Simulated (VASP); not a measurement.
# MgB2 (P6/mmm) in VASP: further runs

MgB2 is run at these levels: PBE; tasks: single point.

Program: VASP 6.6.1. These are calculated values, not measurements. Logs are shortened: lines on timing, memory, paths and dates and some standing lists are left out, and cuts for length are marked.

### Step 1. The cell of the first run

It takes space group P6/mmm (No. 191, hexagonal). The conventional cell has a = 3.166 Å, b = 3.166 Å, c = 3.345 Å, α = 90.00°, β = 90.00°, γ = 120.00°. Within 3.4 Å of Mg (site symmetry 6/mmm) lie 12 B at 2.48 Å and 8 Mg at 3.17 to 3.34 Å. Within 2.5 Å of B (site symmetry -6m2) lie 3 B at 1.83 Å and 6 Mg at 2.48 Å.

### Step 2. Single point, PBE

INCAR

```
SYSTEM = MgB2
PREC = Accurate ; ENCUT = 600
EDIFF = 1E-6 ; ISMEAR = -1
SIGMA = 0.1 ; LREAL = .False.
LASPH = .True. ; NELM = 120
ALGO = Normal ; ISIF = 2
LWAVE = .False. ; LCHARG = .True.
GGA = PE ; LELF = .True.
LVHAR = .True. ; NBANDS = 11
GGA_COMPAT = .False.
```

KPOINTS

```
Automatic mesh
0
Gamma
  12 12 9
  0 0 0
```

POSCAR

```
MgB2
1.0
    3.1662212364      0.0000000000      0.0000000000
   -1.5831106182      2.7420276443      0.0000000000
    0.0000000000      0.0000000000      3.3445713483
Mg B
1 2
Direct
    0.0000000000      0.0000000000      0.0000000000
    0.3333333333      0.6666666667      0.5000000000
    0.6666666667      0.3333333333      0.5000000000
```

Potentials or basis: VASP PAW PBE potentials, release 64 (Mg, B).

Command:

```sh
> cat potpaw_PBE.64/Mg/POTCAR potpaw_PBE.64/B/POTCAR > POTCAR
> mpirun -np 1 vasp_std > vasp.out
```

OUTCAR:

```text
SYSTEM = MgB2
   PREC = Accurate
   ENCUT = 600
   EDIFF = 1E-6
   ISMEAR = -1
   LREAL = .False.
   LASPH = .True.
   NELM = 120
   ISIF = 2
   GGA = PE

 ion  position               nearest neighbor table
   1  0.000  0.000  0.000-   2 2.48   2 2.48   3 2.48   3 2.48   2 2.48   3 2.48   2 2.48   3 2.48
                             3 2.48   3 2.48   2 2.48   2 2.48
   2  0.333  0.667  0.500-   3 1.83   3 1.83   3 1.83   1 2.48   1 2.48   1 2.48   1 2.48   1 2.48
                             1 2.48
   3  0.667  0.333  0.500-   2 1.83   2 1.83   2 1.83   1 2.48   1 2.48   1 2.48   1 2.48   1 2.48
                             1 2.48

  LATTYP: Found a hexagonal cell.
 ALAT       =     3.1662212364
 C/A-ratio  =     1.0563290113

  Lattice vectors:

 A1 = (   3.1662212364,   0.0000000000,   0.0000000000)
 A2 = (  -1.5831106182,   2.7420276443,   0.0000000000)
 A3 = (   0.0000000000,   0.0000000000,   3.3445713483)

Analysis of symmetry for initial positions (statically):
=====================================================================
 Subroutine PRICEL returns:
 Original cell was already a primitive cell.

 Routine SETGRP: Setting up the symmetry group for a
 hexagonal supercell.

 Subroutine GETGRP returns: Found 24 space group operations
 (whereof 24 operations were pure point group operations)
 out of a pool of 24 trial point group operations.

The static configuration has the point symmetry D_6h.

Analysis of symmetry for dynamics (positions and initial velocities):
=====================================================================
 Subroutine PRICEL returns:
 Original cell was already a primitive cell.

 Routine SETGRP: Setting up the symmetry group for a
 hexagonal supercell.

 Subroutine GETGRP returns: Found 24 space group operations
 (whereof 24 operations were pure point group operations)
 out of a pool of 24 trial point group operations.

The dynamic configuration has the point symmetry D_6h.

 Subroutine INISYM returns: Found 24 space group operations
 (whereof 24 operations are pure point group operations),
 and found     1 'primitive' translations

----------------------------------------------------------------------------------------

                                     Primitive cell

  volume of cell :      29.0371

  direct lattice vectors                    reciprocal lattice vectors
     3.166221236  0.000000000  0.000000000     0.315833900  0.182346812  0.000000000
    -1.583110618  2.742027644  0.000000000     0.000000000  0.364693624  0.000000000
     0.000000000  0.000000000  3.344571348     0.000000000  0.000000000  0.298991977

  length of vectors
[... 92 lines left out ...]
   POTIM  = 0.5000    time-step for ionic-motion
   TEBEG  =    0.0;   TEEND  =   0.0 temperature during run
   PSTRESS=    0.0 pullay stress
   NELECT =       8.0000    total number of electrons
   NUPDOWN=      -1.0000    fix difference up-down
   EMIN   =  10.00;   EMAX   =-10.00  energy-range for DOS
   EFERMI =   0.00;   METHOD = LEGACY
   ISMEAR =    -1;   SIGMA  =   0.10  broadening in eV -4-tet -1-fermi 0-gaus
   EFERMI_NEDOS =   21; number of points for ismear=-14 and -15
   IALGO  =     38    algorithm
   IMIX   =      4    mixing-type and parameters
     AMIX     =   0.40;   BMIX     =  1.00
     AMIX_MAG =   1.60;   BMIX_MAG =  1.00
  volume/ion in A,a.u.               =       9.68        65.32
  Fermi-wavevector in a.u.,A,eV,Ry     =   1.065255  2.013040 15.439463  1.134769
  Thomas-Fermi vector in A             =   2.200801
   LORBIT       =      0    0 simple, 1 ext, 2 COOP (PROOUT), +10 PAW based schemes
   GGA     = PE    functional components
   LHFCALC =     F    Hartree Fock is set to
   AEXX    =    0.0000 exact exchange contribution
   IVDW    =     0    specifies the selected vdW correction
   LEPSILON=     F    determine dielectric tensor
   LRPA    =     F    only Hartree local field effects (RPA)
 non-spin polarized calculation
  energy-cutoff  :      600.00
  volume of cell :       29.04
 maximum number of plane-waves:       998
 NGX is ok and might be reduce to    28

 number of electron       8.0000000 magnetization

 Free energy of the ion-electron system (eV)
  ---------------------------------------------------
  ext. energy  EPLUGINS =         0.00000000
  ---------------------------------------------------
  free energy    TOTEN  =       -15.22744945 eV

  energy without entropy =      -15.20524704  energy(sigma->0) =      -15.21634824

 E-fermi :   5.2167     XC(G=0): -10.9410

 val. band max:        5.2154535613   @ k =   0.0000   0.0000   0.0000
 cond. band min:       5.2182551723   @ k =   0.4167   0.0833   0.1111
 fundamental gap:      0.0028016110
 Fermi energy:         5.2167180108

 k-point     1 :       0.0000    0.0000    0.0000
  band No.  band energies     occupation
      1      -7.1239      2.00000
      2       3.1641      2.00000
      3       5.2155      1.00632
      4       5.2155      1.00632
      5       8.2049      0.00000
      6      10.7463      0.00000
      7      10.7463      0.00000
      8      12.0725      0.00000
      9      14.7595      0.00000
     10      16.9194      0.00000
     11      21.7448      0.00000
[... 309 lines left out ...]
 k-point    24 :       0.3333   -0.0000    0.1111
  band No.  band energies     occupation
      1      -5.1987      2.00000
      2      -0.0112      2.00000
      3       3.2778      2.00000
      4       3.9798      1.99999
      5       8.7968      0.00000
      6      10.0533      0.00000
      7      11.3946      0.00000
      8      15.0226      0.00000
      9      16.2066      0.00000
     10      17.9680      0.00000
     11      18.0305      0.00000

 [... further k-points ...]
[... 5 lines left out ...]
  --------------------------------------------------------------------------------------
  -------------------------------------------------------------------------------------
  Total       -2.0150261     -2.0150255      1.8107417     -0.0000000     -0.0000000      0.0000000
  in kB     -111.1828239   -111.1827931     99.9110505     -0.0000000     -0.0000000      0.0000000
  external PRESSURE =     -40.8181889 kB  Pullay stress =       0.0000000 kB

 VOLUME and BASIS-vectors are now :
 -----------------------------------------------------------------------------
  energy-cutoff  :      600.00
  volume of cell :       29.04
      direct lattice vectors                 reciprocal lattice vectors
     3.166221236  0.000000000  0.000000000     0.315833900  0.182346812  0.000000000
    -1.583110618  2.742027644  0.000000000     0.000000000  0.364693624  0.000000000
     0.000000000  0.000000000  3.344571348     0.000000000  0.000000000  0.298991977

 POSITION                                       TOTAL-FORCE (eV/Angst)
 -----------------------------------------------------------------------------------
      0.00000      0.00000      0.00000        -0.000000      0.000000      0.000000
     -0.00000      1.82802      1.67229         0.000000     -0.000000     -0.000000
      1.58311      0.91401      1.67229        -0.000000      0.000000      0.000000
 -----------------------------------------------------------------------------------
    total drift:                                0.000000      0.000000     -0.000000

  FREE ENERGIE OF THE ION-ELECTRON SYSTEM (eV)
  ---------------------------------------------------
  free  energy   TOTEN  =       -15.2274494465 eV

  energy  without entropy=      -15.2052470384  energy(sigma->0) =      -15.21634824
```

OSZICAR:

```text
N       E                     dE             d eps       ncg     rms          rms(c)
DAV:   1     0.631229351378E+01    0.63123E+01   -0.41066E+03  2242   0.691E+02
DAV:   2    -0.158950188014E+02   -0.22207E+02   -0.20743E+02  2739   0.114E+02
DAV:   3    -0.165119531790E+02   -0.61693E+00   -0.61137E+00  2747   0.153E+01
DAV:   4    -0.165134911269E+02   -0.15379E-02   -0.15376E-02  2443   0.801E-01
DAV:   5    -0.165134963433E+02   -0.52164E-05   -0.52165E-05  2555   0.507E-02    0.469E+00
DAV:   6    -0.154609056148E+02    0.10526E+01   -0.11313E+00  2383   0.520E+00    0.239E+00
DAV:   7    -0.152305523104E+02    0.23035E+00   -0.77704E-01  2443   0.428E+00    0.656E-01
DAV:   8    -0.152312122682E+02   -0.65996E-03   -0.52772E-02  2328   0.140E+00    0.274E-01
DAV:   9    -0.152274698831E+02    0.37424E-02   -0.80476E-03  2317   0.443E-01    0.528E-02
DAV:  10    -0.152274592660E+02    0.10617E-04   -0.54002E-04  2615   0.135E-01    0.225E-02
DAV:  11    -0.152274494956E+02    0.97704E-05   -0.35675E-05  2388   0.357E-02    0.268E-03
DAV:  12    -0.152274494465E+02    0.49089E-07   -0.55164E-07  1566   0.531E-03
   1 F= -.15227449E+02 E0= -.15216348E+02  d E =-.222024E-01
```

stdout:

```text
POSCAR found type information on POSCAR MgB
 POSCAR found :  2 types and       3 ions
 scaLAPACK will be used
 LDA part: xc-table for (Slater+PW92), standard interpolation
 POSCAR, INCAR and KPOINTS ok, starting setup
 FFT: planning ... GRIDC
 FFT: planning ... GRID_SOFT
 FFT: planning ... GRID
 WAVECAR not read
 entering main loop
```

Run time: 31 s. Hardware: 1 thread of Intel Xeon 8481C, shared host; peak memory 0.18 GiB.

What came out:

- Free energy: -15.2274 eV
- Pressure: -4.1 GPa
- Band gap on the k mesh: zero (bands 4 and 5 overlap by 4.25 eV)

Caveat: the stress differs along the axes, from -11 to 10 GPa.

### Step 3. Single point, PBE

INCAR

```
PREC = Accurate ; ENCUT = 600
EDIFF = 1E-6 ; ISMEAR = -1
SIGMA = 0.1 ; LREAL = F
LASPH = T ; NELM = 120
ALGO = Normal ; ISIF = 2
LWAVE = F ; LCHARG = F
GGA = PE ; NBANDS = 11
GGA_COMPAT = F
```

KPOINTS

```
Automatic mesh
0
Gamma
  12 12 9
```

POSCAR

```
MgB2
1.0
    3.2102021489      0.0000000000      0.0000000000
   -1.6051010745      2.7801162265      0.0000000000
    0.0000000000      0.0000000000      3.2535554867
Mg B
1 2
Direct
    0.0000000000      0.0000000000      0.0000000000
    0.3333333333      0.6666666667      0.5000000000
    0.6666666667      0.3333333333      0.5000000000
```

Potentials or basis: VASP PAW PBE potentials, release 64 (Mg, B).

Command:

```sh
> cat potpaw_PBE.64/Mg/POTCAR potpaw_PBE.64/B/POTCAR > POTCAR
> mpirun -np 1 vasp_std > vasp.out
```

OUTCAR:

```text
PREC = Accurate
   ENCUT = 600
   EDIFF = 1E-6
   ISMEAR = -1
   LREAL = F
   LASPH = T
   NELM = 120
   ISIF = 2
   GGA = PE

 ion  position               nearest neighbor table
   1  0.000  0.000  0.000-   2 2.47   2 2.47   3 2.47   3 2.47   2 2.47   3 2.47   2 2.47   3 2.47
                             3 2.47   3 2.47   2 2.47   2 2.47
   2  0.333  0.667  0.500-   3 1.85   3 1.85   3 1.85   1 2.47   1 2.47   1 2.47   1 2.47   1 2.47
                             1 2.47
   3  0.667  0.333  0.500-   2 1.85   2 1.85   2 1.85   1 2.47   1 2.47   1 2.47   1 2.47   1 2.47
                             1 2.47

  LATTYP: Found a hexagonal cell.
 ALAT       =     3.2102021489
 C/A-ratio  =     1.0135048622

  Lattice vectors:

 A1 = (   3.2102021489,   0.0000000000,   0.0000000000)
 A2 = (  -1.6051010745,   2.7801162265,   0.0000000000)
 A3 = (   0.0000000000,   0.0000000000,   3.2535554867)

Analysis of symmetry for initial positions (statically):
=====================================================================
 Subroutine PRICEL returns:
 Original cell was already a primitive cell.

 Routine SETGRP: Setting up the symmetry group for a
 hexagonal supercell.

[... 174 lines left out ...]

 k-point     1 :       0.0000    0.0000    0.0000
  band No.  band energies     occupation
      1      -7.1023      2.00000
      2       3.6616      2.00000
      3       5.0139      1.91362
      4       5.0139      1.91362
      5       8.9086      0.00000
      6      10.3342      0.00000
      7      10.3342      0.00000
      8      11.4302      0.00000
      9      14.6016      0.00000
     10      16.4201      0.00000
     11      21.9805      0.00000
[... 309 lines left out ...]
 k-point    24 :       0.3333   -0.0000    0.1111
  band No.  band energies     occupation
      1      -5.2114      2.00000
      2      -0.1321      2.00000
      3       3.1364      2.00000
      4       4.3357      1.99990
      5       8.5055      0.00000
      6      10.1228      0.00000
      7      12.0480      0.00000
      8      15.0917      0.00000
      9      15.6762      0.00000
     10      18.0323      0.00000
     11      18.0384      0.00000

 [... further k-points ...]
[... 5 lines left out ...]
  --------------------------------------------------------------------------------------
  -------------------------------------------------------------------------------------
  Total       -2.7485347     -2.7485340      2.5854495      0.0000000     -0.0000000      0.0000000
  in kB     -151.6555333   -151.6554912    142.6570012      0.0000000     -0.0000000      0.0000000
  external PRESSURE =     -53.5513411 kB  Pullay stress =       0.0000000 kB

 VOLUME and BASIS-vectors are now :
 -----------------------------------------------------------------------------
  energy-cutoff  :      600.00
  volume of cell :       29.04
      direct lattice vectors                 reciprocal lattice vectors
     3.210202149  0.000000000  0.000000000     0.311506863  0.179848596  0.000000000
    -1.605101075  2.780116227  0.000000000     0.000000000  0.359697192  0.000000000
     0.000000000  0.000000000  3.253555487     0.000000000  0.000000000  0.307356061

 POSITION                                       TOTAL-FORCE (eV/Angst)
 -----------------------------------------------------------------------------------
      0.00000      0.00000      0.00000        -0.000000      0.000000     -0.000000
     -0.00000      1.85341      1.62678        -0.000000     -0.000000      0.000000
      1.60510      0.92671      1.62678         0.000000     -0.000000     -0.000000
 -----------------------------------------------------------------------------------
    total drift:                                0.000000     -0.000000     -0.000000

  FREE ENERGIE OF THE ION-ELECTRON SYSTEM (eV)
  ---------------------------------------------------
  free  energy   TOTEN  =       -15.1013539966 eV

  energy  without entropy=      -15.0825253534  energy(sigma->0) =      -15.09193967
```

OSZICAR:

```text
N       E                     dE             d eps       ncg     rms          rms(c)
DAV:   1     0.718295630292E+01    0.71830E+01   -0.40397E+03  2178   0.684E+02
DAV:   2    -0.155893490315E+02   -0.22772E+02   -0.21803E+02  2689   0.115E+02
DAV:   3    -0.162114951307E+02   -0.62215E+00   -0.61506E+00  2751   0.155E+01
DAV:   4    -0.162134450664E+02   -0.19499E-02   -0.19433E-02  2421   0.855E-01
DAV:   5    -0.162134512827E+02   -0.62162E-05   -0.62162E-05  2627   0.524E-02    0.442E+00
DAV:   6    -0.153252395428E+02    0.88821E+00   -0.91903E-01  2380   0.471E+00    0.231E+00
DAV:   7    -0.151031298515E+02    0.22211E+00   -0.70004E-01  2500   0.408E+00    0.602E-01
DAV:   8    -0.151032098139E+02   -0.79962E-04   -0.33015E-02  2358   0.121E+00    0.176E-01
DAV:   9    -0.151013498283E+02    0.18600E-02   -0.43236E-03  2361   0.327E-01    0.444E-02
DAV:  10    -0.151013617824E+02   -0.11954E-04   -0.22583E-04  2544   0.925E-02    0.171E-02
DAV:  11    -0.151013539987E+02    0.77837E-05   -0.23957E-05  2371   0.280E-02    0.191E-03
DAV:  12    -0.151013539966E+02    0.20744E-08   -0.44156E-07  1467   0.470E-03
   1 F= -.15101354E+02 E0= -.15091940E+02  d E =-.188286E-01
```

Run time: 28 s. Hardware: 1 thread of Intel Xeon 8481C, shared host; peak memory 0.18 GiB.

What came out:

* Free energy: -15.1014 eV
* Pressure: -5.4 GPa
* Band gap on the k mesh: zero (bands 4 and 5 overlap by 4.59 eV)

Stress tensor (GPa, compression positive):
```
-15.17   0.00   0.00
  0.00 -15.17   0.00
  0.00   0.00  14.27
```

Levels at points of the mesh, in eV from the Fermi level:
```tsv
k point	band 2	band 3	band 4	band 5	band 6	band 7
(0.00, 0.00, 0.00)	-1.66	-0.31	-0.31	3.58	5.01	5.01
(0.50, 0.00, 0.00)	-8.06	-2.65	1.02	2.76	3.75	6.90
```

Caveat: the stress differs along the axes, from -15 to 14 GPa.

### Step 4. Single point, PBE

INCAR

```
PREC = Accurate ; ENCUT = 600
EDIFF = 1E-6 ; ISMEAR = -1
SIGMA = 0.1 ; LREAL = False
LASPH = True ; NELM = 120
ALGO = Normal ; ISIF = 2
LWAVE = False ; LCHARG = True
GGA = PE ; LELF = True
LVHAR = True ; NBANDS = 11
GGA_COMPAT = False
```

KPOINTS

```
regular mesh
0
Gamma
  12 12 9
```

POSCAR

```
MgB2
1.0
    3.0850000000      0.0000000000      0.0000000000
   -1.5425000000      2.6716880000      0.0000000000
    0.0000000000      0.0000000000      3.5230000000
Mg B
1 2
Direct
    0.0000000000      0.0000000000      0.0000000000
    0.3333333333      0.6666666667      0.5000000000
    0.6666666667      0.3333333333      0.5000000000
```

Command:

```sh
> cat potpaw_PBE.64/Mg/POTCAR potpaw_PBE.64/B/POTCAR > POTCAR
> mpirun -np 1 vasp_std > vasp.out
```

Run time: 32 s. Hardware: 1 thread of Intel Xeon 8481C, shared host; peak memory 0.18 GiB.

Results (log left out):

- Free energy: -15.3371 eV
- Pressure: -1.3 GPa
- Band gap on the k mesh: zero (bands 4 and 5 overlap by 3.71 eV)

Stress tensor (GPa, compression positive):
```
-1.54  0.00  0.00
 0.00 -1.54  0.00
 0.00  0.00 -0.81
```

Levels at points of the mesh, in eV from the Fermi level:
```csv
k point,band 1,band 2,band 3,band 4,band 5,band 6,band 7,band 8
"(0.00, 0.00, 0.00)",-12.38,-2.90,0.39,0.39,1.69,6.33,6.33,8.10
"(0.50, 0.00, 0.00)",-8.51,-7.80,-2.15,0.25,3.11,3.90,5.36,7.13
```

### Step 5. The runs side by side

| cell | gap on the mesh (eV) | pressure (GPa) |
| --- | --- | --- |
| a = 3.166, b = 3.166, c = 3.345 Å, angles 90.0, 90.0, 120.0°, 3 atoms | none | -4.1 |
| a = 3.210, b = 3.210, c = 3.254 Å, angles 90.0, 90.0, 120.0°, 3 atoms | none | -5.4 |
| a = 3.085, b = 3.085, c = 3.523 Å, angles 90.0, 90.0, 120.0°, 3 atoms | none | -1.3 |

Alike in all rows: task single point; level PBE; potentials or basis VASP PAW PBE potentials, release 64 (Mg, B); no spin polarisation; k mesh 12 × 12 × 9; cutoff (eV) 600; smearing fermi-dirac 0.1 eV.

Caveats: the stress differs along the axes, from -11 to 10 GPa (at least some runs); the stress differs along the axes, from -15 to 14 GPa (at least some runs).

Total energies depend on the potentials used, so only differences within one code and one set of settings carry meaning.

The gap in the log of VASP goes by the Fermi energy; the results here count the filled bands.